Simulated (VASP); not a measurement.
# Mg3CdSe2O2 (Pmmm) in VASP: single point with PBE

Aim: the single point of Mg3CdSe2O2 with PBE.

Everything below comes from runs of VASP 6.6.1. Logs are shortened: lines on timing, memory, paths and dates and some standing lists are left out, and cuts for length are marked.

### 1 The cell of the first run

It takes space group Pmmm (No. 47, orthorhombic). The conventional cell has a = 4.786 Å, b = 5.798 Å, c = 5.923 Å, α = 90.00°, β = 90.00°, γ = 90.00°. Mg (site symmetry mm2) has 4 Se at 2.80 to 3.27 Å and 4 Mg at 2.83 to 3.02 Å and 2 Cd at 3.24 Å and 4 O at 3.37 Å within 3.7 Å. Within 3.8 Å of Mg (site symmetry mmm) lie 4 Mg at 2.83 Å and 6 Se at 2.96 to 3.76 Å and 4 O at 3.51 Å. Within 3.4 Å of Cd (site symmetry mmm) lie 4 O at 2.60 Å and 2 Se at 2.96 Å and 4 Mg at 3.24 Å. Within 2.5 Å of Se (site symmetry mmm) lie 2 O at 1.88 Å. Se (site symmetry mmm) has 2 Cd at 2.96 Å and 8 Mg at 3.27 to 3.76 Å and 8 O at 3.94 Å within 4.0 Å. O (site symmetry m2m) has 1 Se at 1.88 Å and 1 O at 2.04 Å within 2.5 Å.

The cell was generated, and may not be a known phase.

### 2 Single point, PBE

INCAR reads:

```
SYSTEM = Mg3CdSe2O2
PREC = Accurate
ENCUT = 600
EDIFF = 1E-6
ISMEAR = 0
SIGMA = 0.15
LREAL = .False.
LASPH = .True.
NELM = 120
ALGO = Normal
ISIF = 2
LWAVE = .False.
LCHARG = .False.
GGA = PE
NBANDS = 31
GGA_COMPAT = .False.
```

KPOINTS reads:

```
Automatic mesh
0
Gamma
  3 2 2
  0 0 0
```

POSCAR reads:

```
Mg3CdSe2O2
1.0
    4.7857253895      0.0000000000      0.0000000000
    0.0000000000      5.7977651401      0.0000000000
    0.0000000000      0.0000000000      5.9225430604
Mg Cd Se O
3 1 2 2
Direct
    0.5000000000      0.0000000000      0.7548878506
    0.5000000000      0.0000000000      0.2451121494
    0.0000000000      0.0000000000      0.5000000000
    0.5000000000      0.5000000000      0.0000000000
    0.0000000000      0.0000000000      0.0000000000
    0.5000000000      0.5000000000      0.5000000000
    0.0000000000      0.6755751948      0.0000000000
    0.0000000000      0.3244248052      0.0000000000
```

Potentials or basis: VASP PAW PBE potentials, release 64 (Mg, Cd, Se, O).

On the command line:

```bash
cat potpaw_PBE.64/Mg/POTCAR potpaw_PBE.64/Cd/POTCAR potpaw_PBE.64/Se/POTCAR potpaw_PBE.64/O/POTCAR > POTCAR
mpirun -np 1 vasp_std > vasp.out
```

OUTCAR:

```text
SYSTEM = Mg3CdSe2O2
   PREC = Accurate
   ENCUT = 600
   EDIFF = 1E-6
   ISMEAR = 0
   LREAL = .False.
   LASPH = .True.
   NELM = 120
   ISIF = 2
   GGA = PE

 ion  position               nearest neighbor table
   1  0.500  0.000  0.755-   5 2.80   5 2.80   3 2.83   3 2.83   2 2.90   2 3.02   4 3.24   4 3.24

   2  0.500  0.000  0.245-   5 2.80   5 2.80   3 2.83   3 2.83   1 2.90   1 3.02   4 3.24   4 3.24

   3  0.000  0.000  0.500-   1 2.83   2 2.83   1 2.83   2 2.83   5 2.96   5 2.96
   4  0.500  0.500  0.000-   7 2.60   8 2.60   7 2.60   8 2.60   6 2.96   6 2.96   1 3.24   2 3.24
                             1 3.24   2 3.24
   5  0.000  0.000  0.000-   7 1.88   8 1.88   1 2.80   2 2.80   1 2.80   2 2.80   3 2.96   3 2.96

   6  0.500  0.500  0.500-   4 2.96   4 2.96
   7  0.000  0.676  0.000-   5 1.88   4 2.60   4 2.60
   8  0.000  0.324  0.000-   5 1.88   4 2.60   4 2.60

  LATTYP: Found a simple orthorhombic cell.
 ALAT       =     4.7857253895
 B/A-ratio  =     1.2114705020
 C/A-ratio  =     1.2375434398

  Lattice vectors:

 A1 = (   4.7857253895,   0.0000000000,   0.0000000000)
 A2 = (   0.0000000000,   5.7977651401,   0.0000000000)
 A3 = (   0.0000000000,   0.0000000000,   5.9225430604)

Analysis of symmetry for initial positions (statically):
=====================================================================
 Subroutine PRICEL returns:
 Original cell was already a primitive cell.

 Routine SETGRP: Setting up the symmetry group for a
 simple orthorhombic supercell.

 Subroutine GETGRP returns: Found  8 space group operations
 (whereof  8 operations were pure point group operations)
 out of a pool of  8 trial point group operations.

The static configuration has the point symmetry D_2h.

Analysis of symmetry for dynamics (positions and initial velocities):
=====================================================================
 Subroutine PRICEL returns:
 Original cell was already a primitive cell.

 Routine SETGRP: Setting up the symmetry group for a
 simple orthorhombic supercell.

 Subroutine GETGRP returns: Found  8 space group operations
 (whereof  8 operations were pure point group operations)
 out of a pool of  8 trial point group operations.

The dynamic configuration has the point symmetry D_2h.

 Subroutine INISYM returns: Found  8 space group operations
 (whereof  8 operations are pure point group operations),
 and found     1 'primitive' translations

----------------------------------------------------------------------------------------

                                     Primitive cell

  volume of cell :     164.3299

  direct lattice vectors                    reciprocal lattice vectors
     4.785725389  0.000000000  0.000000000     0.208954739  0.000000000  0.000000000
     0.000000000  5.797765140  0.000000000     0.000000000  0.172480253  0.000000000
     0.000000000  0.000000000  5.922543060     0.000000000  0.000000000  0.168846387

  length of vectors
     4.785725389  5.797765140  5.922543060     0.208954739  0.172480253  0.168846387

  position of ions in fractional coordinates (direct lattice)
     0.500000000  0.000000000  0.754887851
     0.500000000  0.000000000  0.245112149
     0.000000000  0.000000000  0.500000000
     0.500000000  0.500000000  0.000000000
     0.000000000  0.000000000  0.000000000
     0.500000000  0.500000000  0.500000000
     0.000000000  0.675575195  0.000000000
     0.000000000  0.324424805  0.000000000

  ion indices of the primitive-cell ions
   primitive index   ion index
                 1           1
                 2           2
                 3           3
                 4           4
                 5           5
                 6           6
                 7           7
                 8           8

----------------------------------------------------------------------------------------

 KPOINTS: Automatic mesh

Automatic generation of k-mesh.
 Grid dimensions read from file:
 generate k-points for:    3    2    2

 Generating k-lattice:

  Cartesian coordinates                     Fractional coordinates (reciprocal lattice)
     0.069651580  0.000000000  0.000000000     0.333333333  0.000000000  0.000000000
     0.000000000  0.086240127  0.000000000     0.000000000  0.500000000  0.000000000
     0.000000000  0.000000000  0.084423194     0.000000000  0.000000000  0.500000000

  Length of vectors
     0.069651580  0.086240127  0.084423194

  Shift w.r.t. Gamma in fractional coordinates (k-lattice)
     0.000000000  0.000000000  0.000000000

 Subroutine IBZKPT returns following result:
 ===========================================

 Found      8 irreducible k-points:

 Following reciprocal coordinates:
            Coordinates               Weight
  0.000000  0.000000  0.000000      1.000000
  0.333333  0.000000  0.000000      2.000000
  0.000000  0.500000  0.000000      1.000000
  0.333333  0.500000  0.000000      2.000000
  0.000000  0.000000  0.500000      1.000000
  0.333333  0.000000  0.500000      2.000000
  0.000000  0.500000  0.500000      1.000000
  0.333333  0.500000  0.500000      2.000000
   k-points           NKPTS =      8   k-points in BZ     NKDIM =      8   number of bands    NBANDS=     31
   number of dos      NEDOS =    301   number of ions     NIONS =      8
   total plane-waves  NPLWV =  92160
   dimension x,y,z NGX =    40 NGY =   48 NGZ =   48
   dimension x,y,z NGXF=    80 NGYF=   96 NGZF=   96
   ions per type =               3   1   2   2
   NGX,Y,Z   is equivalent  to a cutoff of  13.90, 13.76, 13.47 a.u.
   NGXF,Y,Z  is equivalent  to a cutoff of  27.79, 27.53, 26.95 a.u.
 SYSTEM =  Mg3CdSe2O2
   PREC   = accura    normal or accurate (medium, high low for compatibility)
   ISTART =      0    job   : 0-new  1-cont  2-samecut
   ICHARG =      2    charge: 1-file 2-atom 10-const
   ISPIN  =      1    spin polarized calculation?
   LNONCOLLINEAR =      F non collinear calculations
   LSORBIT =      F    spin-orbit coupling
   LASPH  =      T    aspherical Exc in radial PAW
   ENCUT  =  600.0 eV  44.10 Ry    6.64 a.u.   9.56 11.58 11.83*2*pi/ulx,y,z
   NELM   =    120;   NELMIN=  2; NELMDL= -5     # of ELM steps
   EDIFF  = 0.1E-05   stopping-criterion for ELM
   LREAL  =      F    real-space projection
   EDIFFG = 0.1E-04   stopping-criterion for IOM
   NSW    =      0    number of steps for IOM
   IBRION =     -1    ionic relax: 0-MD 1-quasi-New 2-CG
   NFREE  =      0    steps in history (QN), initial steepest desc. (CG)
   ISIF   =      2    stress and relaxation
   ISYM   =      2    0-nonsym 1-usesym 2-fastsym
   POTIM  = 0.5000    time-step for ionic-motion
   TEBEG  =    0.0;   TEEND  =   0.0 temperature during run
   PSTRESS=    0.0 pullay stress
   NELECT =      42.0000    total number of electrons
   NUPDOWN=      -1.0000    fix difference up-down
   EMIN   =  10.00;   EMAX   =-10.00  energy-range for DOS
   EFERMI =   0.00;   METHOD = LEGACY
   ISMEAR =     0;   SIGMA  =   0.15  broadening in eV -4-tet -1-fermi 0-gaus
   EFERMI_NEDOS =   21; number of points for ismear=-14 and -15
   IALGO  =     38    algorithm
   IMIX   =      4    mixing-type and parameters
     AMIX     =   0.40;   BMIX     =  1.00
     AMIX_MAG =   1.60;   BMIX_MAG =  1.00
  volume/ion in A,a.u.               =      20.54       138.62
  Fermi-wavevector in a.u.,A,eV,Ry     =   1.038929  1.963290 14.685758  1.079373
  Thomas-Fermi vector in A             =   2.173435
   LORBIT       =      0    0 simple, 1 ext, 2 COOP (PROOUT), +10 PAW based schemes
   GGA     = PE    functional components
   LHFCALC =     F    Hartree Fock is set to
   AEXX    =    0.0000 exact exchange contribution
   IVDW    =     0    specifies the selected vdW correction
   LEPSILON=     F    determine dielectric tensor
   LRPA    =     F    only Hartree local field effects (RPA)
 non-spin polarized calculation
 Gauss-broadening in eV      SIGMA  =   0.15
  energy-cutoff  :      600.00
  volume of cell :      164.33
 maximum number of plane-waves:      5496
 NGX is ok and might be reduce to    40

 number of electron      41.9999990 magnetization

 Free energy of the ion-electron system (eV)
  ---------------------------------------------------
  ext. energy  EPLUGINS =         0.00000000
  ---------------------------------------------------
  free energy    TOTEN  =       -23.04641049 eV

  energy without entropy =      -23.03570089  energy(sigma->0) =      -23.04105569

 E-fermi :   2.6172     XC(G=0):  -9.0213

 val. band max:        2.4330867347   @ k =   0.0000   0.0000   0.5000
 cond. band min:       2.7757035303   @ k =   0.3333   0.5000   0.5000
 fundamental gap:      0.3426167956
 Fermi energy:         2.6171855345

 k-point     1 :       0.0000    0.0000    0.0000
  band No.  band energies     occupation
      1     -16.4583      2.00000
      2     -14.7595      2.00000
      3     -10.4985      2.00000
      4      -9.9574      2.00000
      5      -5.8005      2.00000
      6      -5.7672      2.00000
[... 23 lines left out ...]
     30       6.9820      0.00000
     31       8.3817      0.00000

 k-point     2 :       0.3333    0.0000    0.0000
  band No.  band energies     occupation
      1     -16.4293      2.00000
      2     -14.7674      2.00000
      3     -10.4113      2.00000
      4      -9.9338      2.00000
      5      -5.8423      2.00000
      6      -5.7953      2.00000
[... 23 lines left out ...]
     30       8.8273      0.00000
     31       9.3311      0.00000

 k-point     3 :       0.0000    0.5000    0.0000
  band No.  band energies     occupation
      1     -15.8004      2.00000
      2     -15.7746      2.00000
      3      -9.9292      2.00000
      4      -9.4016      2.00000
      5      -5.8586      2.00000
      6      -5.8163      2.00000
[... 159 lines left out ...]
     30       8.4117      0.00000
     31       8.6424      0.00000

 k-point     8 :       0.3333    0.5000    0.5000
  band No.  band energies     occupation
      1     -15.7902      2.00000
      2     -15.7454      2.00000
      3      -9.8141      2.00000
      4      -9.3387      2.00000
      5      -5.8846      2.00000
      6      -5.8312      2.00000
[... 23 lines left out ...]
     30       7.3545      0.00000
     31       7.9692      0.00000

------------------------ aborting loop because EDIFF is reached ----------------------------------------

  FORCE on cell =-STRESS in cart. coord.  units (eV):
  Direction    XX          YY          ZZ          XY          YZ          ZX
  --------------------------------------------------------------------------------------
  -------------------------------------------------------------------------------------
  Total        0.2361785     -0.3003316     -0.4607812      0.0000000      0.0000000      0.0000000
  in kB        2.3026839     -2.9281613     -4.4925067      0.0000000      0.0000000      0.0000000
  external PRESSURE =      -1.7059947 kB  Pullay stress =       0.0000000 kB

 VOLUME and BASIS-vectors are now :
 -----------------------------------------------------------------------------
  energy-cutoff  :      600.00
  volume of cell :      164.33
      direct lattice vectors                 reciprocal lattice vectors
     4.785725389  0.000000000  0.000000000     0.208954739  0.000000000  0.000000000
     0.000000000  5.797765140  0.000000000     0.000000000  0.172480253  0.000000000
     0.000000000  0.000000000  5.922543060     0.000000000  0.000000000  0.168846387

 POSITION                                       TOTAL-FORCE (eV/Angst)
 -----------------------------------------------------------------------------------
      2.39286      0.00000      4.47086         0.000000      0.000000      0.050092
      2.39286      0.00000      1.45169         0.000000      0.000000     -0.050092
      0.00000      0.00000      2.96127         0.000000      0.000000     -0.000000
      2.39286      2.89888      0.00000         0.000000      0.000000     -0.000000
      0.00000      0.00000      0.00000         0.000000      0.000000     -0.000000
      2.39286      2.89888      2.96127         0.000000      0.000000     -0.000000
      0.00000      3.91683      0.00000         0.000000     -0.009706     -0.000000
      0.00000      1.88094      0.00000        -0.000000      0.009706     -0.000000
 -----------------------------------------------------------------------------------
    total drift:                               -0.000000     -0.000000     -0.000000

  FREE ENERGIE OF THE ION-ELECTRON SYSTEM (eV)
  ---------------------------------------------------
  free  energy   TOTEN  =       -23.0464104940 eV

  energy  without entropy=      -23.0357008859  energy(sigma->0) =      -23.04105569
```

Run time: 57 s. Hardware: 1 thread of Intel Xeon 8481C, shared host; peak memory 0.32 GiB.

What came out:

```yaml
Free_energy: -23.0464 eV
Pressure: -0.2 GPa
Largest_force: 0.050 eV/Å
Band_gap_on_the_k_mesh: zero (bands 21 and 22 overlap by 1.85 eV)
```

Forces on the atoms (eV/Å):
```
Mg   0.000  0.000  0.050
Mg   0.000  0.000 -0.050
Mg   0.000  0.000  0.000
Cd   0.000  0.000  0.000
Se   0.000  0.000  0.000
Se   0.000  0.000  0.000
O    0.000 -0.010  0.000
O    0.000  0.010  0.000
```

Levels at points of the mesh, in eV from the Fermi level:
| k point | band 18 | band 19 | band 20 | band 21 | band 22 | band 23 | band 24 | band 25 |
| --- | --- | --- | --- | --- | --- | --- | --- | --- |
| (0.00, 0.00, 0.00) | -1.89 | -1.81 | -1.52 | -1.48 | -1.32 | 1.60 | 1.68 | 2.26 |
| (0.00, 0.50, 0.00) | -1.31 | -1.30 | -0.64 | -0.45 | -0.40 | 0.98 | 1.57 | 1.95 |
| (0.00, 0.00, 0.50) | -1.74 | -1.65 | -1.62 | -0.73 | -0.18 | 0.56 | 1.30 | 1.77 |
| (0.00, 0.50, 0.50) | -1.37 | -0.73 | -0.39 | 0.53 | 0.77 | 0.90 | 1.31 | 1.87 |

Caveat: the k points lie up to 0.54 Å⁻¹ apart, too coarse for converged energies and pressures of a metal.

The gap in the log of VASP goes by the Fermi energy; the results here count the filled bands.